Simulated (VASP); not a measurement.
Write the native input for VASP 6.6.1 that does the following.

| Quantity | Value |
| --- | --- |
| Task | single point |
| Functional | PBE |
| Potentials or basis | VASP PAW PBE potentials, release 64 (Mg, S) |
| Cutoff | 600 eV |
| k mesh | 12 × 12 × 10 |
| Occupations | gaussian, width 0.1 eV |
| Spin | no spin polarisation |
| Dipole correction | no |
| Further INCAR settings | ALGO = Normal; EDIFF = 1e-06; NBANDS = 18 |

The structure of MgS3 lies in POSCAR:

```
MgS3
1.0
    4.3747027773      0.0000000000      0.0000000000
   -2.1873513886      3.7886037391      0.0000000000
    0.0000000000      0.0000000000      5.1505258926
Mg S
1 3
Direct
    0.6666666667      0.3333333333      0.5000000000
    0.3333333333      0.6666666667      0.0000000000
    0.6666666667      0.3333333333      0.0000000000
    0.3333333333      0.6666666667      0.5000000000
```

The cell was built from a structure type or drawn by symmetry, and may not be a known phase.

The input as run:

INCAR

```
PREC = Accurate
ENCUT = 600
EDIFF = 1E-6
ISMEAR = 0
SIGMA = 0.1
LREAL = False
LASPH = True
NELM = 120
ALGO = Normal
ISIF = 2
LWAVE = False
LCHARG = True
GGA = PE
LELF = True
LVHAR = True
NBANDS = 18
GGA_COMPAT = False
```

KPOINTS

```
regular mesh
0
Gamma
  12 12 10
```

Potentials or basis: VASP PAW PBE potentials, release 64 (Mg, S).

Command:

```bash
$ cat potpaw_PBE.64/Mg/POTCAR potpaw_PBE.64/S/POTCAR > POTCAR
$ mpirun -np 1 vasp_std > vasp.out
```

It gave:

```yaml
Pressure: -0.1 GPa
Band_gap_on_the_k_mesh: zero (bands 10 and 11 overlap by 1.72 eV)
```

Run time: 5.4 min on 1 thread of Intel Xeon 8259CL, with other jobs on the host, peak memory 0.35 GiB.
